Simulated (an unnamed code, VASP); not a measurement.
ScRu3 in VASP and in the unnamed code

The input INCAR:

```
PREC = Accurate
ENCUT = 600
EDIFF = 1E-6
ISMEAR = -1
SIGMA = 0.05
LREAL = F
LASPH = T
NELM = 150
ALGO = Normal
ISIF = 3
LWAVE = F
LCHARG = F
LMAXMIX = 4
LDAU = T
LDAUTYPE = 2
LDAUL = 2 2
LDAUU = 3 3
LDAUJ = 0 0
LDAUPRINT = 1
GGA = PS
IBRION = 2
NSW = 60
EDIFFG = -0.01
```

File KPOINTS:

```
regular mesh
0
Gamma
  7 7 7
```

File POSCAR:

```
ScRu3
1.0
   -1.9492590000      1.9492590000      4.0222910000
    1.9492590000     -1.9492590000      4.0222910000
    1.9492590000      1.9492590000     -4.0222910000
Ru Sc
3 1
Direct
    0.5000000000      0.5000000000      0.0000000000
    0.2500000000      0.7500000000      0.5000000000
    0.7500000000      0.2500000000      0.5000000000
    0.0000000000      0.0000000000      0.0000000000
```

The input input.yaml:

```yaml
crystal:
  lattice:
    - [-1.949259, 1.949259, 4.022291]
    - [1.949259, -1.949259, 4.022291]
    - [1.949259, 1.949259, -4.022291]
  atoms:
    - { symbol: Ru, position: [0.5, 0.5, 0.0] }
    - { symbol: Ru, position: [0.25, 0.75, 0.5] }
    - { symbol: Ru, position: [0.75, 0.25, 0.5] }
    - { symbol: Sc, position: [0.0, 0.0, 0.0] }
hamiltonian:
  xc: pbesol
  pseudopotentials: { kind: paw }
  hubbard:
    sites:
      - { species: Ru, l: d, u_eff: 3.0 }
      - { species: Sc, l: d, u_eff: 3.0 }
kpoints:
  mp_grid: { grid: [7, 7, 7] }
scf:
  occupations: { method: fermi_dirac, width: 0.05 }
output:
  forces: true
  stress: true
  eigenvalues: true
relax:
  f_tol: 0.01
  max_steps: 40
  cell: { stress_tol: 0.05 }
```

Alike in both runs: task relaxation of cell and atoms; functional PBEsol; k mesh 7 × 7 × 7; occupations fermi-dirac, width 0.05 eV; no spin polarisation; Hubbard terms Ru d U = 3.0 eV, Sc d U = 3.0 eV.

|  | VASP | unnamed code |
| --- | --- | --- |
| version | VASP 6.6.1 | unnamed code |
| potentials or method | VASP PAW PBE potentials, release 64 (Ru_pv, Sc_sv) | unnamed-code PAW |
| plane-wave cutoff (eV) | 600 | 420 |
| valence electrons in the cell | 53 | 59 |

|  | VASP | unnamed code | unnamed code less VASP |
| --- | --- | --- | --- |
| gap on the k mesh at the Fermi level, each at its own relaxed structure (eV) | none | none | - |
| relaxed volume (Å³/atom) | 14.75 | 14.76 | +0.010 |
| relaxed length of the cell vector where the two differ most in proportion (Å) | 4.861 | 4.856 | -0.0053 |

VASP's potentials were made for PBE, not for PBEsol. The programs project onto different local orbitals, so the same U acts differently, and such runs can settle in different states. A gap of «none» marks a metal or a gap that the smearing closes. VASP's potentials hold 53 valence electrons a cell and the unnamed code's 59, so a difference there can come from the potentials and not from the codes.

Noted on the unnamed code's run: the plane-wave basis is chosen anew once the cell has moved, so the energies of steps on either side of that aren't comparable.

Cost of the runs:

|  | VASP | unnamed code |
| --- | --- | --- |
| wall time | not given | 23 s |
| run on | 1 core | 2 threads |
| processor | Intel Xeon 6975P-C (Granite Rapids) | Arm Neoverse V2 |
| launch command | `mpirun -np 1 vasp_std > vasp.out` | `dft run input.yaml --threads 2 --pin off --max-ram 5632MiB --backend cpu --events-out ev --progress --plain --runs-dir out` |

Each time is that of a single run on a host shared with other jobs, which can slow it. The unnamed code's time covers its whole relaxation, of 6 steps. The unnamed code was a development build. These times show the scale of the cost.
